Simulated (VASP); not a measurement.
Set up this calculation in VASP 6.6.1, as the native input.

| Item | Value |
| --- | --- |
| Task | single point |
| Functional | PBE |
| Potentials or basis | VASP PAW PBE potentials, release 64 (Co, Si) |
| Cutoff | 520 eV |
| k mesh | 14 × 14 × 14 |
| Occupations | fermi-dirac, width 0.03 eV |
| Spin | no spin polarisation |
| Dipole correction | no |
| Further INCAR settings | ALGO = Normal; EDIFF = 1e-06; NBANDS = 14 |

The structure of CoSi lies in POSCAR:

```
CoSi
1.0
    2.5819617674      0.0000000000      0.0000000000
    0.0000000000      2.5819617674      0.0000000000
    0.0000000000      0.0000000000      2.5819617674
Co Si
1 1
Direct
    0.0000000000      0.0000000000      0.0000000000
    0.5000000000      0.5000000000      0.5000000000
```

These files were run (other wordings do the same):

INCAR

```
PREC = Accurate
ENCUT = 520
EDIFF = 1E-6
ISMEAR = -1
SIGMA = 0.03
LREAL = F
LASPH = T
NELM = 100
ALGO = Normal
ISIF = 2
LWAVE = F
LCHARG = F
GGA = PE
NBANDS = 14
```

KPOINTS

```
regular mesh
0
Gamma
  14 14 14
```

Potentials or basis: VASP PAW PBE potentials, release 64 (Co, Si).

Run with:

```console
$ cat potpaw_PBE.64/Co/POTCAR potpaw_PBE.64/Si/POTCAR > POTCAR
$ mpirun -np 1 vasp_std > vasp.out
```

It gave:

```
Pressure               : 79.0 GPa
Band gap on the k mesh : zero (an odd number of electrons rules out a gap without spin polarisation)
```

Caveat: the cell stands under pressure; the run has no spin polarisation.

Run time: 17 s on 1 thread of Intel(R) Xeon(R) Platinum 8259CL CPU @ 2.50GHz (Skylake/Cascade Lake), on a shared host, peak memory 0.14 GiB.
